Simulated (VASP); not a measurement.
# Sn (I4_1/amd) in VASP: single point with PBE

Aim: the single point of Sn with PBE.

All numbers are computed with VASP 6.6.1; they aren't measurements. Logs are shortened: lines on timing, memory, paths and dates and some standing lists are left out, and cuts for length are marked.

### Step 1. The cell of the first run

It takes space group I4_1/amd (No. 141, tetragonal). The conventional cell has a = 6.291 Å, b = 6.291 Å, c = 3.335 Å, α = 90.00°, β = 90.00°, γ = 90.00°. Sn (site symmetry -4m2) has 10 Sn at 3.25 to 4.02 Å within 4.3 Å.

### Step 2. Single point, PBE

Contents of INCAR:

```
PREC = Accurate ; ENCUT = 500
EDIFF = 1E-6 ; ISMEAR = -1
SIGMA = 1.0 ; LREAL = F
LASPH = T ; NELM = 120
ALGO = Normal ; ISIF = 2
LWAVE = F ; LCHARG = T
GGA = PE ; LELF = T
LVHAR = T ; NBANDS = 21
GGA_COMPAT = F
```

Contents of KPOINTS:

```
regular mesh
0
Gamma
  14 14 14
```

Contents of POSCAR:

```
Sn
1.0
   -3.1455153848      3.1455153848      1.6674170955
    3.1455153848     -3.1455153848      1.6674170955
    3.1455153848      3.1455153848     -1.6674170955
Sn
2
Direct
    0.7500000000      0.2500000000      0.5000000000
    0.0000000000      0.0000000000      0.0000000000
```

Potentials or basis: VASP PAW PBE potentials, release 64 (Sn_d).

Run with:

```bash
cat potpaw_PBE.64/Sn_d/POTCAR > POTCAR
mpirun -np 1 vasp_std > vasp.out
```

OUTCAR:

```text
PREC = Accurate
   ENCUT = 500
   EDIFF = 1E-6
   ISMEAR = -1
   LREAL = F
   LASPH = T
   NELM = 120
   ISIF = 2
   GGA = PE

 ion  position               nearest neighbor table
   1  0.750  0.250  0.500-   2 3.25   2 3.25   2 3.25   2 3.25
   2  0.000  0.000  0.000-   1 3.25   1 3.25   1 3.25   1 3.25

  LATTYP: Found a body centered tetragonal cell.
 ALAT       =     6.2910307696
 C/A-ratio  =     0.5300934478

  Lattice vectors:

 A1 = (  -3.1455153848,   3.1455153848,   1.6674170955)
 A2 = (   3.1455153848,  -3.1455153848,   1.6674170955)
 A3 = (   3.1455153848,   3.1455153848,  -1.6674170955)

Analysis of symmetry for initial positions (statically):
=====================================================================
 Subroutine PRICEL returns:
 Original cell was already a primitive cell.

 Routine SETGRP: Setting up the symmetry group for a
 body centered tetragonal supercell.

 Subroutine GETGRP returns: Found 16 space group operations
 (whereof  8 operations were pure point group operations)
 out of a pool of 16 trial point group operations.

The static configuration has the point symmetry D_2d.
 The point group associated with its full space group is D_4h.

Analysis of symmetry for dynamics (positions and initial velocities):
=====================================================================
 Subroutine PRICEL returns:
 Original cell was already a primitive cell.

 Routine SETGRP: Setting up the symmetry group for a
 body centered tetragonal supercell.

 Subroutine GETGRP returns: Found 16 space group operations
 (whereof  8 operations were pure point group operations)
 out of a pool of 16 trial point group operations.

The dynamic configuration has the point symmetry D_2d.
 The point group associated with its full space group is D_4h.

 Subroutine INISYM returns: Found 16 space group operations
 (whereof  8 operations are pure point group operations),
 and found     1 'primitive' translations

----------------------------------------------------------------------------------------

                                     Primitive cell

  volume of cell :      65.9915

  direct lattice vectors                    reciprocal lattice vectors
    -3.145515385  3.145515385  1.667417096     0.000000000  0.158956463  0.299864984
     3.145515385 -3.145515385  1.667417096     0.158956463  0.000000000  0.299864984
     3.145515385  3.145515385 -1.667417096     0.158956463  0.158956463  0.000000000

  length of vectors
     4.750664568  4.750664568  4.750664568     0.339390874  0.339390874  0.224798386

  position of ions in fractional coordinates (direct lattice)
     0.750000000  0.250000000  0.500000000
     0.000000000  0.000000000  0.000000000

  ion indices of the primitive-cell ions
   primitive index   ion index
                 1           1
                 2           2

----------------------------------------------------------------------------------------

 KPOINTS: regular mesh

Automatic generation of k-mesh.
 Grid dimensions read from file:
 generate k-points for:   14   14   14

 Generating k-lattice:

  Cartesian coordinates                     Fractional coordinates (reciprocal lattice)
     0.000000000  0.011354033  0.021418927     0.071428571  0.000000000  0.000000000
     0.011354033  0.000000000  0.021418927     0.000000000  0.071428571  0.000000000
     0.011354033  0.011354033  0.000000000     0.000000000  0.000000000  0.071428571

  Length of vectors
     0.024242205  0.024242205  0.016057028

  Shift w.r.t. Gamma in fractional coordinates (k-lattice)
     0.000000000  0.000000000  0.000000000

 Subroutine IBZKPT returns following result:
 ===========================================

 Found    244 irreducible k-points:

 Following reciprocal coordinates:
            Coordinates               Weight
  0.000000  0.000000  0.000000      1.000000
  0.071429  0.000000 -0.000000      8.000000
  0.142857  0.000000  0.000000      8.000000
  0.214286 -0.000000  0.000000      8.000000
  0.285714 -0.000000  0.000000      8.000000
  0.357143  0.000000  0.000000      8.000000
[... 16 lines left out ...]
  0.214286  0.142857  0.000000     16.000000
  0.285714  0.142857  0.000000     16.000000
 [... further k-points ...]
   k-points           NKPTS =    244   k-points in BZ     NKDIM =    244   number of bands    NBANDS=     21
   number of dos      NEDOS =    301   number of ions     NIONS =      2
   total plane-waves  NPLWV =  46656
   dimension x,y,z NGX =    36 NGY =   36 NGZ =   36
   dimension x,y,z NGXF=    72 NGYF=   72 NGZF=   72
   ions per type =               2
   NGX,Y,Z   is equivalent  to a cutoff of  12.60, 12.60, 12.60 a.u.
   NGXF,Y,Z  is equivalent  to a cutoff of  25.20, 25.20, 25.20 a.u.
 SYSTEM =  unknown system
   PREC   = accura    normal or accurate (medium, high low for compatibility)
   ISTART =      0    job   : 0-new  1-cont  2-samecut
   ICHARG =      2    charge: 1-file 2-atom 10-const
   ISPIN  =      1    spin polarized calculation?
   LNONCOLLINEAR =      F non collinear calculations
   LSORBIT =      F    spin-orbit coupling
   LASPH  =      T    aspherical Exc in radial PAW
   ENCUT  =  500.0 eV  36.75 Ry    6.06 a.u.   8.66  8.66  8.66*2*pi/ulx,y,z
   NELM   =    120;   NELMIN=  2; NELMDL= -5     # of ELM steps
   EDIFF  = 0.1E-05   stopping-criterion for ELM
   LREAL  =      F    real-space projection
   EDIFFG = 0.1E-04   stopping-criterion for IOM
   NSW    =      0    number of steps for IOM
   IBRION =     -1    ionic relax: 0-MD 1-quasi-New 2-CG
   NFREE  =      0    steps in history (QN), initial steepest desc. (CG)
   ISIF   =      2    stress and relaxation
   ISYM   =      2    0-nonsym 1-usesym 2-fastsym
   POTIM  = 0.5000    time-step for ionic-motion
   TEBEG  =    0.0;   TEEND  =   0.0 temperature during run
   PSTRESS=    0.0 pullay stress
   NELECT =      28.0000    total number of electrons
   NUPDOWN=      -1.0000    fix difference up-down
   EMIN   =  10.00;   EMAX   =-10.00  energy-range for DOS
   EFERMI =   0.00;   METHOD = LEGACY
   ISMEAR =    -1;   SIGMA  =   1.00  broadening in eV -4-tet -1-fermi 0-gaus
   EFERMI_NEDOS =   21; number of points for ismear=-14 and -15
   IALGO  =     38    algorithm
   IMIX   =      4    mixing-type and parameters
     AMIX     =   0.40;   BMIX     =  1.00
     AMIX_MAG =   1.60;   BMIX_MAG =  1.00
  volume/ion in A,a.u.               =      33.00       222.67
  Fermi-wavevector in a.u.,A,eV,Ry     =   1.230169  2.324683 20.589921  1.513317
  Thomas-Fermi vector in A             =   2.365028
   LORBIT       =      0    0 simple, 1 ext, 2 COOP (PROOUT), +10 PAW based schemes
   GGA     = PE    functional components
   LHFCALC =     F    Hartree Fock is set to
   AEXX    =    0.0000 exact exchange contribution
   IVDW    =     0    specifies the selected vdW correction
   LEPSILON=     F    determine dielectric tensor
   LRPA    =     F    only Hartree local field effects (RPA)
 non-spin polarized calculation
  energy-cutoff  :      500.00
  volume of cell :       65.99
 maximum number of plane-waves:      1699
   NGX = 17   NGY = 17   NGZ = 17

 number of electron      27.9999988 magnetization

 Free energy of the ion-electron system (eV)
  ---------------------------------------------------
  ext. energy  EPLUGINS =         0.00000000
  ---------------------------------------------------
  free energy    TOTEN  =        -9.50096407 eV

  energy without entropy =       -5.50747710  energy(sigma->0) =       -7.50422059

 E-fermi :   5.8210     XC(G=0):  -9.4099

 val. band max:        5.8209081281   @ k =   0.2143   0.1429   0.0000
 cond. band min:       5.8215008869   @ k =   0.2143   0.0714   0.0000
 fundamental gap:      0.0005927588
 Fermi energy:         5.8210172210

 k-point     1 :       0.0000    0.0000    0.0000
  band No.  band energies     occupation
      1     -15.6178      2.00000
      2     -15.5837      2.00000
      3     -15.5494      2.00000
      4     -15.5436      2.00000
      5     -15.4553      2.00000
      6     -15.4553      2.00000
[... 13 lines left out ...]
     20      14.5334      0.00033
     21      15.0124      0.00020

 k-point     2 :       0.0714    0.0000   -0.0000
  band No.  band energies     occupation
      1     -15.6160      2.00000
      2     -15.5766      2.00000
      3     -15.5417      2.00000
      4     -15.5415      2.00000
      5     -15.4595      2.00000
      6     -15.4592      2.00000
[... 13 lines left out ...]
     20      14.5967      0.00031
     21      15.0793      0.00019

 k-point     3 :       0.1429    0.0000    0.0000
  band No.  band energies     occupation
      1     -15.6105      2.00000
      2     -15.5572      2.00000
      3     -15.5365      2.00000
      4     -15.5210      2.00000
      5     -15.4693      2.00000
      6     -15.4655      2.00000
[... 13 lines left out ...]
     20      13.9183      0.00061
     21      14.0939      0.00051

 k-point     4 :       0.2143   -0.0000    0.0000
  band No.  band energies     occupation
      1     -15.6018      2.00000
      2     -15.5320      2.00000
      3     -15.5290      2.00000
      4     -15.5010      2.00000
      5     -15.4818      2.00000
      6     -15.4659      2.00000
[... 13 lines left out ...]
     20      13.0205      0.00149
     21      13.5234      0.00090

 k-point     5 :       0.2857   -0.0000    0.0000
  band No.  band energies     occupation
      1     -15.5920      2.00000
      2     -15.5215      2.00000
      3     -15.5144      2.00000
      4     -15.5013      2.00000
      5     -15.4933      2.00000
      6     -15.4725      2.00000
[... 13 lines left out ...]
     20      12.3685      0.00286
     21      13.6528      0.00079

 k-point     6 :       0.3571    0.0000    0.0000
  band No.  band energies     occupation
      1     -15.5834      2.00000
      2     -15.5194      2.00000
      3     -15.5163      2.00000
      4     -15.5058      2.00000
      5     -15.4977      2.00000
      6     -15.4813      2.00000
[... 13 lines left out ...]
     20      12.4147      0.00273
     21      14.1871      0.00047

 k-point     7 :       0.4286   -0.0000    0.0000
  band No.  band energies     occupation
      1     -15.5771      2.00000
      2     -15.5287      2.00000
      3     -15.5234      2.00000
      4     -15.5026      2.00000
      5     -15.4941      2.00000
      6     -15.4874      2.00000
[... 13 lines left out ...]
     20      13.7015      0.00076
     21      14.8290      0.00024
[... 291 lines left out ...]
      1     -15.6113      2.00000
      2     -15.5769      2.00000
      3     -15.5442      2.00000
      4     -15.5383      2.00000
      5     -15.4606      2.00000
      6     -15.4570      2.00000
[... 13 lines left out ...]
     20      14.8187      0.00025
     21      15.2100      0.00017

 k-point    21 :      -0.0714    0.0714    0.0000
  band No.  band energies     occupation
      1     -15.6154      2.00000
      2     -15.5839      2.00000
      3     -15.5507      2.00000
      4     -15.5418      2.00000
      5     -15.4564      2.00000
      6     -15.4543      2.00000
[... 13 lines left out ...]
     20      14.7928      0.00025
     21      15.2302      0.00016

 k-point    22 :       0.1429    0.1429    0.0000
  band No.  band energies     occupation
      1     -15.5981      2.00000
      2     -15.5249      2.00000
      3     -15.5139      2.00000
      4     -15.4917      2.00000
      5     -15.4846      2.00000
      6     -15.4790      2.00000
[... 13 lines left out ...]
     20      12.5552      0.00238
     21      12.6878      0.00208

 k-point    23 :       0.2143    0.1429    0.0000
  band No.  band energies     occupation
      1     -15.5905      2.00000
      2     -15.5194      2.00000
      3     -15.5162      2.00000
      4     -15.4964      2.00000
      5     -15.4933      2.00000
      6     -15.4864      2.00000
[... 13 lines left out ...]
     20      12.2919      0.00309
     21      12.9514      0.00160

 k-point    24 :       0.2857    0.1429    0.0000
  band No.  band energies     occupation
      1     -15.5843      2.00000
      2     -15.5257      2.00000
      3     -15.5123      2.00000
      4     -15.5076      2.00000
      5     -15.4926      2.00000
      6     -15.4898      2.00000
[... 13 lines left out ...]
     20      12.8782      0.00172
     21      13.6360      0.00081

 [... further k-points ...]

------------------------ aborting loop because EDIFF is reached ----------------------------------------

  FORCE on cell =-STRESS in cart. coord.  units (eV):
  Direction    XX          YY          ZZ          XY          YZ          ZX
  --------------------------------------------------------------------------------------
  -------------------------------------------------------------------------------------
  Total       -0.0178977     -0.0178977     -0.0001970      0.0000000      0.0000000      0.0000000
  in kB       -0.4345298     -0.4345298     -0.0047834      0.0000000      0.0000000      0.0000000
  external PRESSURE =      -0.2912810 kB  Pullay stress =       0.0000000 kB

 VOLUME and BASIS-vectors are now :
 -----------------------------------------------------------------------------
  energy-cutoff  :      500.00
  volume of cell :       65.99
      direct lattice vectors                 reciprocal lattice vectors
    -3.145515385  3.145515385  1.667417096     0.000000000  0.158956463  0.299864984
     3.145515385 -3.145515385  1.667417096     0.158956463  0.000000000  0.299864984
     3.145515385  3.145515385 -1.667417096     0.158956463  0.158956463  0.000000000

 POSITION                                       TOTAL-FORCE (eV/Angst)
 -----------------------------------------------------------------------------------
     -0.00000      3.14552      0.83371         0.000000     -0.000000     -0.000000
      0.00000      0.00000      0.00000        -0.000000      0.000000      0.000000
 -----------------------------------------------------------------------------------
    total drift:                               -0.000000      0.000000     -0.000000

  FREE ENERGIE OF THE ION-ELECTRON SYSTEM (eV)
  ---------------------------------------------------
  free  energy   TOTEN  =        -9.5009640750 eV

  energy  without entropy=       -5.5074770986  energy(sigma->0) =       -7.50422059
```

Wall time 6.3 min (1 thread of Oxide Virtual Turin-like, shared host); peak memory 0.35 GiB.

Results:

```yaml
Free_energy: -9.5010 eV
Pressure: 0.0 GPa
Band_gap_on_the_k_mesh: zero (bands 14 and 15 overlap by 2.94 eV)
```

Caveat: so wide a smearing shifts energies and pressures; spin-orbit coupling is left out, which moves the levels of the heavy elements.
